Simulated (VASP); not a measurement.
# ZnSnO2 (P4/mmm) in VASP: relaxation of cell and atoms with PBE

Aim: the relaxation of cell and atoms of ZnSnO2 with PBE.

Everything below comes from runs of VASP 6.6.1. Logs are shortened: lines on timing, memory, paths and dates and some standing lists are left out, and cuts for length are marked.

**1. The cell of the first run**

Symmetry: P4/mmm, No. 123, tetragonal system. Conventional cell: a = 4.064 Å, b = 4.064 Å, c = 3.444 Å, α = 90.00°, β = 90.00°, γ = 90.00°. Within 2.7 Å of Zn (site symmetry 4/mmm) lie 4 O at 2.03 Å. Sn (site symmetry 4/mmm) has 8 O at 2.66 Å and 8 Zn at 3.35 Å and 2 Sn at 3.44 Å within 3.5 Å. O (site symmetry mmm) has 2 Zn at 2.03 Å and 4 Sn at 2.66 Å within 2.7 Å.

**2. Relaxation of cell and atoms, PBE**

Input file INCAR:

```
  ALGO = Normal
  EDIFF = 1E-6
  EDIFFG = -0.01
  ENCUT = 600
  GGA = PE
  IBRION = 2
  ISIF = 3
  ISMEAR = 0
  LASPH = True
  LCHARG = False
  LREAL = False
  LWAVE = False
  NELM = 60
  NSW = 100
  PREC = Accurate
  SIGMA = 0.1
```

Input file KPOINTS:

```
k-points
0
Gamma
  12 12 14
```

Input file POSCAR:

```
ZnSnO2
1.0
    4.0642140072      0.0000000000      0.0000000000
    0.0000000000      4.0642140072      0.0000000000
    0.0000000000      0.0000000000      3.4442834596
Zn Sn O
1 1 2
Direct
    0.0000000000      0.0000000000      0.0000000000
    0.5000000000      0.5000000000      0.5000000000
    0.5000000000      0.0000000000      0.0000000000
    0.0000000000      0.5000000000      0.0000000000
```

Potentials or basis: VASP PAW PBE potentials, release 64 (Zn, Sn_d, O).

Run with:

```console
cat potpaw_PBE.64/Zn/POTCAR potpaw_PBE.64/Sn_d/POTCAR potpaw_PBE.64/O/POTCAR > POTCAR
mpirun -np 1 vasp_std > vasp.out
```

OUTCAR:

```text
EDIFF = 1E-6
   EDIFFG = -0.01
   ENCUT = 600
   GGA = PE
   IBRION = 2
   ISIF = 3
   ISMEAR = 0
   LASPH = True
   LREAL = False
   NELM = 60
   NSW = 100
   PREC = Accurate

 ion  position               nearest neighbor table
   1  0.000  0.000  0.000-   3 2.03   4 2.03   4 2.03   3 2.03   2 3.35   2 3.35   2 3.35   2 3.35
                             2 3.35   2 3.35   2 3.35   2 3.35
   2  0.500  0.500  0.500-   3 2.66   4 2.66   3 2.66   4 2.66   3 2.66   3 2.66   4 2.66   4 2.66
                             1 3.35   1 3.35   1 3.35   1 3.35   1 3.35   1 3.35   1 3.35   1 3.35
   3  0.500  0.000  0.000-   1 2.03   1 2.03   2 2.66   2 2.66   2 2.66   2 2.66
   4  0.000  0.500  0.000-   1 2.03   1 2.03   2 2.66   2 2.66   2 2.66   2 2.66

  LATTYP: Found a simple tetragonal cell.
 ALAT       =     4.0642140072
 C/A-ratio  =     0.8474660669

  Lattice vectors:

 A1 = (   4.0642140072,   0.0000000000,   0.0000000000)
 A2 = (   0.0000000000,   4.0642140072,   0.0000000000)
 A3 = (   0.0000000000,   0.0000000000,   3.4442834596)

Analysis of symmetry for initial positions (statically):
=====================================================================
 Subroutine PRICEL returns:
 Original cell was already a primitive cell.

 Routine SETGRP: Setting up the symmetry group for a
 simple tetragonal supercell.

 Subroutine GETGRP returns: Found 16 space group operations
 (whereof 16 operations were pure point group operations)
 out of a pool of 16 trial point group operations.

The static configuration has the point symmetry D_4h.

Analysis of symmetry for dynamics (positions and initial velocities):
=====================================================================
 Subroutine PRICEL returns:
 Original cell was already a primitive cell.

 Routine SETGRP: Setting up the symmetry group for a
 simple tetragonal supercell.

 Subroutine GETGRP returns: Found 16 space group operations
 (whereof 16 operations were pure point group operations)
 out of a pool of 16 trial point group operations.

The dynamic configuration has the point symmetry D_4h.

 Subroutine INISYM returns: Found 16 space group operations
 (whereof 16 operations are pure point group operations),
 and found     1 'primitive' translations

----------------------------------------------------------------------------------------

                                     Primitive cell

  volume of cell :      56.8921

[... 95 lines left out ...]
   NSW    =    100    number of steps for IOM
   IBRION =      2    ionic relax: 0-MD 1-quasi-New 2-CG
   NFREE  =      1    steps in history (QN), initial steepest desc. (CG)
   ISIF   =      3    stress and relaxation
   ISYM   =      2    0-nonsym 1-usesym 2-fastsym
   POTIM  = 0.5000    time-step for ionic-motion
   TEBEG  =    0.0;   TEEND  =   0.0 temperature during run
   PSTRESS=    0.0 pullay stress
   NELECT =      38.0000    total number of electrons
   NUPDOWN=      -1.0000    fix difference up-down
   EMIN   =  10.00;   EMAX   =-10.00  energy-range for DOS
   EFERMI =   0.00;   METHOD = LEGACY
   ISMEAR =     0;   SIGMA  =   0.10  broadening in eV -4-tet -1-fermi 0-gaus
   EFERMI_NEDOS =   21; number of points for ismear=-14 and -15
   IALGO  =     38    algorithm
   IMIX   =      4    mixing-type and parameters
     AMIX     =   0.40;   BMIX     =  1.00
     AMIX_MAG =   1.60;   BMIX_MAG =  1.00
  volume/ion in A,a.u.               =      14.22        95.98
  Fermi-wavevector in a.u.,A,eV,Ry     =   1.431041  2.704275 27.863069  2.047878
  Thomas-Fermi vector in A             =   2.550821
   LORBIT       =      0    0 simple, 1 ext, 2 COOP (PROOUT), +10 PAW based schemes
   GGA     = PE    functional components
   LHFCALC =     F    Hartree Fock is set to
   AEXX    =    0.0000 exact exchange contribution
   IVDW    =     0    specifies the selected vdW correction
   LEPSILON=     F    determine dielectric tensor
   LRPA    =     F    only Hartree local field effects (RPA)
 conjugate gradient relaxation of ions
 non-spin polarized calculation
 Gauss-broadening in eV      SIGMA  =   0.10
  energy-cutoff  :      600.00
  volume of cell :       56.89
 maximum number of plane-waves:      1944
   NGX = 17   NGY = 17   NGZ = 13

--------------------------------------- Ionic step        1  -------------------------------------------

 number of electron      38.0000013 magnetization

 Free energy of the ion-electron system (eV)
  ---------------------------------------------------
  ext. energy  EPLUGINS =         0.00000000
  ---------------------------------------------------
  free energy    TOTEN  =       -18.40570579 eV

  energy without entropy =      -18.40555552  energy(sigma->0) =      -18.40563066

------------------------ aborting loop because EDIFF is reached ----------------------------------------

  FORCE on cell =-STRESS in cart. coord.  units (eV):
  Direction    XX          YY          ZZ          XY          YZ          ZX
  --------------------------------------------------------------------------------------
  -------------------------------------------------------------------------------------
  Total        0.0564624      0.0564624      0.1173856      0.0000000      0.0000000      0.0000000
  in kB        1.5900764      1.5900764      3.3057757      0.0000000      0.0000000      0.0000000
  external PRESSURE =       2.1619762 kB  Pullay stress =       0.0000000 kB
[... 101 lines left out ...]
--------------------------------------- Ionic step        4  -------------------------------------------

 number of electron      38.0000014 magnetization

 Free energy of the ion-electron system (eV)
  ---------------------------------------------------
  ext. energy  EPLUGINS =         0.00000000
  ---------------------------------------------------
  free energy    TOTEN  =       -18.40588634 eV

  energy without entropy =      -18.40574057  energy(sigma->0) =      -18.40581346

 E-fermi :   5.7892     XC(G=0): -10.8772

 val. band max:        5.7857987714   @ k =   0.0000   0.0000   0.5000
 cond. band min:       5.8254134594   @ k =   0.5000   0.5000   0.0000
 fundamental gap:      0.0396146880
 Fermi energy:         5.7892203406

 k-point     1 :       0.0000    0.0000    0.0000
  band No.  band energies     occupation
      1     -15.8861      2.00000
      2     -15.8817      2.00000
      3     -15.8454      2.00000
      4     -15.7753      2.00000
      5     -15.7753      2.00000
      6     -13.2357      2.00000
[... 613 lines left out ...]
     22       9.8224      0.00000
     23      11.1996      0.00000

 [... further k-points ...]
[... 5 lines left out ...]
  --------------------------------------------------------------------------------------
  -------------------------------------------------------------------------------------
  Total       -0.0337822     -0.0337822      0.0397361      0.0000000      0.0000000      0.0000000
  in kB       -0.9483534     -0.9483534      1.1154952      0.0000000      0.0000000      0.0000000
  external PRESSURE =      -0.2604038 kB  Pullay stress =       0.0000000 kB
[... 19 lines left out ...]
  FREE ENERGIE OF THE ION-ELECTRON SYSTEM (eV)
  ---------------------------------------------------
  free  energy   TOTEN  =       -18.4058863408 eV

  energy  without entropy=      -18.4057405732  energy(sigma->0) =      -18.40581346

 reached required accuracy - stopping structural energy minimisation
```

OSZICAR:

```text
N       E                     dE             d eps       ncg     rms          rms(c)
DAV:   1     0.372080541469E+03    0.37208E+03   -0.21968E+04 10418   0.276E+03
DAV:   2     0.279589510049E+02   -0.34412E+03   -0.33523E+03 11144   0.563E+02
DAV:   3    -0.208960505067E+02   -0.48855E+02   -0.47986E+02 12444   0.188E+02
DAV:   4    -0.225192310528E+02   -0.16232E+01   -0.16202E+01 11194   0.379E+01
[... 27 lines left out ...]
       N       E                     dE             d eps       ncg     rms          rms(c)
DAV:   1    -0.184059097332E+02   -0.22770E-04   -0.43829E-04 12363   0.364E-01    0.337E-02
DAV:   2    -0.184058893295E+02    0.20404E-04   -0.84785E-05 12276   0.162E-01    0.116E-02
DAV:   3    -0.184058867809E+02    0.25486E-05   -0.40255E-06  8670   0.392E-02    0.667E-03
DAV:   4    -0.184058863408E+02    0.44006E-06   -0.18077E-06  5802   0.185E-02
   4 F= -.18405886E+02 E0= -.18405813E+02  d E =-.180551E-03
```

CONTCAR:

```text
ZnSnO2
   1.00000000000000
     4.0673723165541285    0.0000000000000000    0.0000000000000000
     0.0000000000000000    4.0673723165541285   -0.0000000000000000
     0.0000000000000000    0.0000000000000000    3.4498480392403996
  Zn              Sn              O
     1     1     2
Direct
     0.0000000000000000    0.0000000000000000    0.0000000000000000
     0.5000000000000000    0.5000000000000000    0.5000000000000000
     0.5000000000000000    0.0000000000000000    0.0000000000000000
     0.0000000000000000    0.5000000000000000    0.0000000000000000

  0.00000000E+00  0.00000000E+00  0.00000000E+00
  0.00000000E+00  0.00000000E+00  0.00000000E+00
  0.00000000E+00  0.00000000E+00  0.00000000E+00
  0.00000000E+00  0.00000000E+00  0.00000000E+00
```

It took 13 min on 1 thread of Oxide Virtual Turin-like, shared host; peak memory 0.45 GiB.

What came out:

```yaml
Free_energy: -18.4059 eV
Relaxed_volume: 14.27 Å³/atom
Relaxed_cell: a = 4.067 Å, b = 4.067 Å, c = 3.450 Å, α = 90.00°, β = 90.00°, γ = 90.00°
Space_group_after_relaxing_to_0.1_Å: P4/mmm (No. 123)
Energy_gained_by_relaxing: 0.0 meV/atom
Ionic_steps: 4
Pressure_after_relaxing: 0.0 GPa
Band_gap_on_the_k_mesh: zero (bands 19 and 20 overlap by 0.05 eV)
```

Stress tensor (GPa, compression positive):
```
-0.09  0.00  0.00
 0.00 -0.09  0.00
 0.00  0.00  0.11
```

Step by step:
| step | energy change (eV) | largest force (eV/Å) | pressure (GPa) | volume (Å³) |
| --- | --- | --- | --- | --- |
| 1 | 0.0000 | 0.0000 | 0.22 | 56.89 |
| 2 | -0.0002 | 0.0000 | 0.04 | 57.05 |
| 3 | -0.0002 | 0.0000 | -0.08 | 57.09 |
| 4 | -0.0002 | 0.0000 | -0.03 | 57.07 |

Final structure:
```
Zn Sn O
1.0
     4.06737    0.00000    0.00000
     0.00000    4.06737    0.00000
     0.00000    0.00000    3.44985
Zn Sn O
1 1 2
Direct
  0.00000 0.00000 0.00000
  0.50000 0.50000 0.50000
  0.50000 0.00000 0.00000
  0.00000 0.50000 0.00000
```

Caveat: semilocal functionals underestimate gaps, so a narrow gap can read as zero; spin-orbit coupling is left out, which moves the levels of the heavy elements.
